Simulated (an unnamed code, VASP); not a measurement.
**One calculation of Zr3Si2F, two programs**

```xyz
6
Lattice="2.8660 0.0000 0.0000 0.0000 2.8660 0.0000 0.0000 0.0000 13.3962" Properties=species:S:1:pos:R:3 pbc="T T T"
Zr    0.0000    0.0000    4.7683
Zr    0.0000    0.0000    8.6278
Zr    1.4330    1.4330    0.0000
Si    1.4330    0.0000    2.4417
Si    0.0000    1.4330   10.9545
F     1.4330    1.4330    6.6981
```

Change from the starting cell: species swapped into the CsLi2I3 type (P-4m2, No. 115).

Alike in both runs: functional PBE; k mesh 6 × 6 × 2; occupations gaussian, width 0.1 eV; no spin polarisation.

The unnamed code relaxed the structure, and its values are those at the end. VASP's run is a single point on that final structure, the one shown.

```csv
,VASP,unnamed code
version,VASP 6.6.1,unnamed code
potentials or method,"VASP PAW PBE potentials, release 64 (Zr_sv, Si, F)","scalar-relativistic, plane waves, PAW"
plane-wave cutoff (eV),520,420
valence electrons in the cell,51,51
```

```csv
,VASP,unnamed code,unnamed code less VASP
gap on the k mesh at the Fermi level (eV),none,none,-
pressure (GPa),0.1,0.1,0.00
```

A gap of «none» marks a metal or a gap that the smearing closes.

The k mesh is coarse, so the values compare programs but aren't converged.

Time and hardware:

- unnamed code: 160 s of wall time on 1 thread of an Arm Neoverse V1, started by `dft run input.yaml --threads 1 --pin off --max-ram 2560MiB --backend cpu --events-out ev --progress --plain --runs-dir out`.

Each run was timed once on a shared host, so it is rough. The unnamed code's time covers its whole relaxation, of 23 steps. The unnamed code was a development build.
